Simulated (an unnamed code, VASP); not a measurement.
## Two plane-wave programs on Zn3Se2S

```
Zn Se S
1.0
     5.97127   -3.44503    0.00000
     5.97127    3.44503    0.00000
     0.00000    0.00000    6.52746
Zn Se S
6 4 2
Direct
  0.16631 0.51215 0.49965
  0.84450 0.15550 0.51656
  0.48785 0.83369 0.49965
  0.51215 0.16631 0.99965
  0.15550 0.84450 0.01656
  0.83369 0.48785 0.99965
  0.16679 0.50344 0.87950
  0.49656 0.83321 0.87950
  0.50344 0.16679 0.37950
  0.83321 0.49656 0.37950
  0.83746 0.16254 0.88014
  0.16254 0.83746 0.38014
```

Alike in both runs: task single point; functional PBE; k mesh 6 × 6 × 4; occupations gaussian, width 0.02 eV; no spin polarisation.

```csv
,VASP,unnamed code
version,VASP 6.6.1,unnamed code
potentials or method,"VASP PAW PBE potentials, release 64 (Zn, Se, S)","scalar-relativistic, plane waves, PAW"
plane-wave cutoff (eV),520,420
valence electrons in the cell,108,148
```

```tsv
	VASP	unnamed code	unnamed code less VASP
gap on the k mesh at the Fermi level (eV)	1.47	1.47	-0.001
least direct gap on the mesh (eV)	1.47	1.47	-0.001
```

The functional is the same, so the differences come from potentials, cutoffs and numerics. VASP's potentials hold 108 valence electrons a cell and the unnamed code's 148, so a difference there can come from the potentials and not from the codes.

Time and hardware:

|  | VASP | unnamed code |
| --- | --- | --- |
| wall time | not given | 64 s |
| run on | 1 core | 4 threads |
| processor | virtual AMD Turin | Arm Neoverse V2 |
| launch command | `mpirun -np 1 vasp_std > vasp.out` | `dft run input.yaml --threads 4 --pin off --max-ram 8192MiB --backend cpu --events-out ev --progress --plain --runs-dir out` |

Each run was timed once on a host shared with other jobs, which can slow it. A run may also have computed things that aren't shown. The unnamed code was a development build. These times show the scale of the cost.
